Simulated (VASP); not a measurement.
# NaAl2O3 (Cm) in VASP: single point with PBE

Aim: the single point of NaAl2O3 with PBE.

Program: VASP 6.6.1. These are calculated values, not measurements. Logs are shortened: lines on timing, memory, paths and dates and some standing lists are left out, and cuts for length are marked.

### 1 The cell of the first run

The structure is monoclinic, space group Cm (No. 8). Conventional cell: a = 5.606 Å, b = 7.347 Å, c = 5.540 Å, α = 90.00°, β = 109.47°, γ = 90.00°. Na (site symmetry m) has 5 O at 2.28 to 2.84 Å within 3.0 Å. Within 2.3 Å of Al (site symmetry 1) lie 3 O at 1.73 to 1.74 Å. O (site symmetry 1) has 2 Al at 1.73 Å within 2.3 Å. Within 2.3 Å of O (site symmetry m) lie 2 Al at 1.74 Å and 1 Na at 2.28 Å.

The cell was generated, and may not be a known phase.

### 2 Single point, PBE, collinear spin, ferromagnetic start

The input, INCAR:

```
PREC     = Accurate       # precision mode
ENCUT    = 600            # plane-wave cutoff, eV
EDIFF    = 1E-6           # SCF threshold, eV
ISMEAR   = 0              # smearing method
SIGMA    = 0.1            # smearing width, eV
LREAL    = F              # projectors in reciprocal space
LASPH    = T              # aspherical terms in the spheres
NELM     = 200            # most SCF steps
ALGO     = Normal         # electronic algorithm
ISIF     = 2              # what is computed and relaxed
LWAVE    = F              # write WAVECAR
LCHARG   = F              # write CHGCAR
ISPIN    = 2              # spin polarisation
MAGMOM   = 0 0 0 1 1 1    # initial moments
LORBIT   = 11             # projections on sites
GGA      = PE             # functional
NBANDS   = 28             # bands
GGA_COMPAT= F
```

The input, KPOINTS:

```
regular mesh
0
Gamma
  4 4 4
```

The input, POSCAR:

```
NaAl2O3
1.0
    2.8031997183     -3.6735762647      0.0000000000
    2.8031997183      3.6735762647      0.0000000000
   -1.8463705294      0.0000000000      5.2233710329
Na Al O
1 2 3
Direct
    0.6896880477      0.6896880477      0.2169534715
    0.8809458416      0.2770234856      0.7921149994
    0.2770234856      0.8809458416      0.7921149994
    0.6266593217      0.1615922295      0.9703089241
    0.1615922295      0.6266593217      0.9703089241
    0.9911396540      0.9911396540      0.6126607116
```

Potentials or basis: VASP PAW PBE potentials, release 64 (Na_pv, Al, O).

Started as:

```console
$ cat potpaw_PBE.64/Na_pv/POTCAR potpaw_PBE.64/Al/POTCAR potpaw_PBE.64/O/POTCAR > POTCAR
$ mpirun -np 1 vasp_std > vasp.out
```

OUTCAR:

```text
PREC = Accurate
   ENCUT = 600
   EDIFF = 1E-6
   ISMEAR = 0
   LREAL = F
   LASPH = T
   NELM = 200
   ISIF = 2
   ISPIN = 2
   LORBIT = 11
   GGA = PE

 ion  position               nearest neighbor table
   1  0.690  0.690  0.217-   6 2.28
   2  0.881  0.277  0.792-   4 1.73   5 1.73   6 1.74   3 2.91   3 2.91   3 2.91
   3  0.277  0.881  0.792-   5 1.73   4 1.73   6 1.74   2 2.91   2 2.91   2 2.91
   4  0.627  0.162  0.970-   2 1.73   3 1.73
   5  0.162  0.627  0.970-   3 1.73   2 1.73
   6  0.991  0.991  0.613-   2 1.74   3 1.74   1 2.28

  LATTYP: Found a base centered monoclinic cell.
 ALAT       =     5.6063994366
 B/A-ratio  =     1.3104939476
 C/A-ratio  =     0.9881740240
 COS(beta)  =    -0.3332739660

  Lattice vectors:

 A1 = (   2.8031997183,  -3.6735762647,   0.0000000000)
 A2 = (   2.8031997183,   3.6735762647,   0.0000000000)
 A3 = (  -1.8463705294,   0.0000000000,   5.2233710329)

Analysis of symmetry for initial positions (statically):
=====================================================================
 Subroutine PRICEL returns:
 Original cell was already a primitive cell.

 Routine SETGRP: Setting up the symmetry group for a
 base centered monoclinic supercell.

 Subroutine GETGRP returns: Found  2 space group operations
 (whereof  2 operations were pure point group operations)
 out of a pool of  4 trial point group operations.

The static configuration has the point symmetry C_1h.

Analysis of symmetry for dynamics (positions and initial velocities):
=====================================================================
 Subroutine PRICEL returns:
 Original cell was already a primitive cell.

 Routine SETGRP: Setting up the symmetry group for a
 base centered monoclinic supercell.

 Subroutine GETGRP returns: Found  2 space group operations
 (whereof  2 operations were pure point group operations)
 out of a pool of  4 trial point group operations.

The dynamic configuration has the point symmetry C_1h.

Analysis of structural, dynamic, and magnetic symmetry:
=====================================================================
 Subroutine PRICEL returns:
 Original cell was already a primitive cell.

 Routine SETGRP: Setting up the symmetry group for a
 base centered monoclinic supercell.

 Subroutine GETGRP returns: Found  2 space group operations
 (whereof  2 operations were pure point group operations)
 out of a pool of  4 trial point group operations.

The overall configuration has the point symmetry C_1h.

 Subroutine INISYM returns: Found  2 space group operations
 (whereof  2 operations are pure point group operations),
 and found     1 'primitive' translations

----------------------------------------------------------------------------------------

                                     Primitive cell

  volume of cell :     107.5781

  direct lattice vectors                    reciprocal lattice vectors
     2.803199718 -3.673576265  0.000000000     0.178367598 -0.136107151  0.063049834
     2.803199718  3.673576265  0.000000000     0.178367598  0.136107151  0.063049834
    -1.846370529  0.000000000  5.223371033     0.000000000  0.000000000  0.191447246

  length of vectors
     4.620940514  4.620940514  5.540098291     0.233056727  0.233056727  0.191447246

  position of ions in fractional coordinates (direct lattice)
     0.689688048  0.689688048  0.216953471
     0.880945842  0.277023486  0.792114999
     0.277023486  0.880945842  0.792114999
     0.626659322  0.161592230  0.970308924
     0.161592230  0.626659322  0.970308924
     0.991139654  0.991139654  0.612660712

  ion indices of the primitive-cell ions
   primitive index   ion index
                 1           1
                 2           2
                 3           3
                 4           4
                 5           5
                 6           6

[... 28 lines left out ...]
  0.000000  0.000000  0.000000      1.000000
  0.250000  0.000000  0.000000      4.000000
  0.500000  0.000000  0.000000      2.000000
  0.250000  0.250000  0.000000      2.000000
  0.500000  0.250000  0.000000      4.000000
 -0.250000  0.250000  0.000000      2.000000
[... 16 lines left out ...]
 -0.250000  0.250000  0.500000      2.000000
  0.500000  0.500000  0.500000      1.000000
   k-points           NKPTS =     24   k-points in BZ     NKDIM =     24   number of bands    NBANDS=     28
   number of dos      NEDOS =    301   number of ions     NIONS =      6
   total plane-waves  NPLWV =  76800
   dimension x,y,z NGX =    40 NGY =   40 NGZ =   48
   dimension x,y,z NGXF=    80 NGYF=   80 NGZF=   96
   ions per type =               1   2   3
   NGX,Y,Z   is equivalent  to a cutoff of  14.39, 14.39, 14.40 a.u.
   NGXF,Y,Z  is equivalent  to a cutoff of  28.78, 28.78, 28.81 a.u.
 SYSTEM =  unknown system
   PREC   = accura    normal or accurate (medium, high low for compatibility)
   ISTART =      0    job   : 0-new  1-cont  2-samecut
   ICHARG =      2    charge: 1-file 2-atom 10-const
   ISPIN  =      2    spin polarized calculation?
   LNONCOLLINEAR =      F non collinear calculations
   LSORBIT =      F    spin-orbit coupling
   LASPH  =      T    aspherical Exc in radial PAW
   ENCUT  =  600.0 eV  44.10 Ry    6.64 a.u.   9.23  9.23 11.06*2*pi/ulx,y,z
   NELM   =    200;   NELMIN=  2; NELMDL= -5     # of ELM steps
   EDIFF  = 0.1E-05   stopping-criterion for ELM
   LREAL  =      F    real-space projection
   EDIFFG = 0.1E-04   stopping-criterion for IOM
   NSW    =      0    number of steps for IOM
   IBRION =     -1    ionic relax: 0-MD 1-quasi-New 2-CG
   NFREE  =      0    steps in history (QN), initial steepest desc. (CG)
   ISIF   =      2    stress and relaxation
   ISYM   =      2    0-nonsym 1-usesym 2-fastsym
   POTIM  = 0.5000    time-step for ionic-motion
   TEBEG  =    0.0;   TEEND  =   0.0 temperature during run
   PSTRESS=    0.0 pullay stress
   NELECT =      31.0000    total number of electrons
   NUPDOWN=      -1.0000    fix difference up-down
   EMIN   =  10.00;   EMAX   =-10.00  energy-range for DOS
   EFERMI =   0.00;   METHOD = LEGACY
   ISMEAR =     0;   SIGMA  =   0.10  broadening in eV -4-tet -1-fermi 0-gaus
   EFERMI_NEDOS =   21; number of points for ismear=-14 and -15
   IALGO  =     38    algorithm
   IMIX   =      4    mixing-type and parameters
     AMIX     =   0.40;   BMIX     =  1.00
     AMIX_MAG =   1.60;   BMIX_MAG =  1.00
  volume/ion in A,a.u.               =      17.93       121.00
  Fermi-wavevector in a.u.,A,eV,Ry     =   1.081320  2.043398 15.908640  1.169252
  Thomas-Fermi vector in A             =   2.217333
   LORBIT       =     11    0 simple, 1 ext, 2 COOP (PROOUT), +10 PAW based schemes
   GGA     = PE    functional components
   LHFCALC =     F    Hartree Fock is set to
   AEXX    =    0.0000 exact exchange contribution
   IVDW    =     0    specifies the selected vdW correction
   LEPSILON=     F    determine dielectric tensor
   LRPA    =     F    only Hartree local field effects (RPA)
 spin polarized calculation
 Gauss-broadening in eV      SIGMA  =   0.10
  energy-cutoff  :      600.00
  volume of cell :      107.58
 maximum number of plane-waves:      3608
 NGX is ok and might be reduce to    40

 number of electron      31.0000007 magnetization       0.0013274

 number of electron      31.0000007 magnetization      -0.0000096

 Free energy of the ion-electron system (eV)
  ---------------------------------------------------
  ext. energy  EPLUGINS =         0.00000000
  ---------------------------------------------------
  free energy    TOTEN  =       -36.19343489 eV

  energy without entropy =      -36.19088591  energy(sigma->0) =      -36.19216040

 E-fermi :   3.0567     XC(G=0):  -7.9307

 val. band max:        2.9946778862   @ k =  -0.2500   0.2500   0.5000
 cond. band min:       3.1244286045   @ k =   0.2500   0.2500   0.5000
 fundamental gap:      0.1297507182
 Fermi energy:         3.0566926718

 spin component 1

 k-point     1 :       0.0000    0.0000    0.0000
  band No.  band energies     occupation
      1     -21.3237      1.00000
      2     -21.2905      1.00000
      3     -21.2568      1.00000
      4     -17.5511      1.00000
      5     -16.6859      1.00000
      6     -16.5978      1.00000
[... 709 lines left out ...]
     26      11.8138      0.00000
     27      11.9730      0.00000
 Fermi energy:         3.0566926718

 spin component 2

 k-point     1 :       0.0000    0.0000    0.0000
  band No.  band energies     occupation
      1     -21.3237      1.00000
      2     -21.2906      1.00000
      3     -21.2569      1.00000
      4     -17.5511      1.00000
      5     -16.6859      1.00000
      6     -16.5978      1.00000
[... 709 lines left out ...]
     26      11.8138      0.00000
     27      11.9730      0.00000
 [bands above 27 left out]

------------------------ aborting loop because EDIFF is reached ----------------------------------------

  FORCE on cell =-STRESS in cart. coord.  units (eV):
  Direction    XX          YY          ZZ          XY          YZ          ZX
  --------------------------------------------------------------------------------------
  -------------------------------------------------------------------------------------
  Total        2.8102634      1.2474173      0.5692379      0.0000000      0.0000000     -0.0855298
  in kB       41.8536781     18.5779755      8.4777458      0.0000000      0.0000000     -1.2738077
  external PRESSURE =      22.9697998 kB  Pullay stress =       0.0000000 kB

 VOLUME and BASIS-vectors are now :
 -----------------------------------------------------------------------------
  energy-cutoff  :      600.00
  volume of cell :      107.58
      direct lattice vectors                 reciprocal lattice vectors
     2.803199718 -3.673576265  0.000000000     0.178367598 -0.136107151  0.063049834
     2.803199718  3.673576265  0.000000000     0.178367598  0.136107151  0.063049834
    -1.846370529  0.000000000  5.223371033     0.000000000  0.000000000  0.191447246

 POSITION                                       TOTAL-FORCE (eV/Angst)
 -----------------------------------------------------------------------------------
      3.46609      0.00000      1.13323         0.014997     -0.000000     -0.046517
      1.78348     -2.21855      4.13751         0.024419     -0.020766      0.050199
      1.78348      2.21855      4.13751         0.024419      0.020766      0.050199
      0.41808     -1.70846      5.06828        -0.027283      0.031422      0.026400
      0.41808      1.70846      5.06828        -0.027283     -0.031422      0.026400
      4.42553      0.00000      3.20015        -0.009270     -0.000000     -0.106681
 -----------------------------------------------------------------------------------
    total drift:                               -0.000260     -0.000000     -0.001325

  FREE ENERGIE OF THE ION-ELECTRON SYSTEM (eV)
  ---------------------------------------------------
  free  energy   TOTEN  =       -36.1934348908 eV

  energy  without entropy=      -36.1908859120  energy(sigma->0) =      -36.19216040

 total charge

# of ion       s       p       d       tot
------------------------------------------
    1        0.046   5.978   0.000   6.024
    2        0.382   0.432   0.000   0.815
    3        0.382   0.432   0.000   0.815
    4        1.564   3.554   0.000   5.118
    5        1.564   3.554   0.000   5.118
    6        1.569   3.542   0.000   5.111
--------------------------------------------------
tot          5.507  17.492   0.000  22.999

 magnetization (x)

# of ion       s       p       d       tot
------------------------------------------
    1        0.000   0.000   0.000   0.000
    2        0.000  -0.000   0.000   0.000
    3        0.000  -0.000   0.000   0.000
    4       -0.000  -0.000   0.000  -0.000
    5       -0.000  -0.000   0.000  -0.000
    6       -0.000  -0.000   0.000  -0.000
--------------------------------------------------
tot         -0.000  -0.000   0.000  -0.000
```

Wall time 4 min (1 thread of Oxide Virtual Turin-like, shared host); peak memory 0.35 GiB.

Results:

| Property | Result |
| --- | --- |
| Free energy | -36.1934 eV |
| Pressure | 2.3 GPa |
| Largest force | 0.107 eV/Å |
| Net moment | 0.00 μB per cell |
| Valence electrons inside the program's atomic spheres | Na 6.02; Al 0.81; O 5.12, 5.11 (each value once) |

Forces on the atoms (eV/Å):
```
Na   0.015  0.000 -0.047
Al   0.024 -0.021  0.050
Al   0.024  0.021  0.050
O   -0.027  0.031  0.026
O   -0.027 -0.031  0.026
O   -0.009  0.000 -0.107
```

Levels at points of the mesh, in eV from the Fermi level:
Spin up:
| k point | band 13 | band 14 | band 15 | band 16 | band 17 | band 18 |
| --- | --- | --- | --- | --- | --- | --- |
| (0.00, 0.00, 0.00) | -4.76 | -4.69 | -3.96 | -1.87 | 2.52 | 2.95 |
| (0.50, 0.00, 0.00) | -4.88 | -4.51 | -4.08 | 0.29 | 0.37 | 3.26 |
| (0.50, 0.50, 0.00) | -4.84 | -4.11 | -3.98 | 0.48 | 0.84 | 3.89 |
| (0.00, 0.00, 0.50) | -4.79 | -4.72 | -3.89 | -0.81 | 1.90 | 2.77 |
| (0.50, 0.00, 0.50) | -5.01 | -4.44 | -4.05 | 0.48 | 0.77 | 3.43 |
| (0.50, 0.50, 0.50) | -4.60 | -4.24 | -3.99 | 0.87 | 1.19 | 3.82 |
Spin down:
| k point | band 12 | band 13 | band 14 | band 15 | band 16 | band 17 | band 18 | band 19 |
| --- | --- | --- | --- | --- | --- | --- | --- | --- |
| (0.00, 0.00, 0.00) | -5.14 | -4.76 | -4.69 | -3.96 | -1.87 | 2.52 | 2.95 | 3.86 |
| (0.50, 0.00, 0.00) | -5.51 | -4.88 | -4.51 | -4.08 | 0.29 | 0.37 | 3.26 | 4.86 |
| (0.50, 0.50, 0.00) | -5.20 | -4.84 | -4.11 | -3.98 | 0.48 | 0.84 | 3.89 | 4.23 |
| (0.00, 0.00, 0.50) | -5.08 | -4.79 | -4.72 | -3.89 | -0.81 | 1.90 | 2.77 | 3.54 |
| (0.50, 0.00, 0.50) | -5.53 | -5.01 | -4.44 | -4.05 | 0.48 | 0.77 | 3.43 | 4.22 |
| (0.50, 0.50, 0.50) | -5.17 | -4.60 | -4.24 | -3.99 | 0.87 | 1.19 | 3.82 | 4.37 |

Caveat: the k points lie up to 0.37 Å⁻¹ apart.
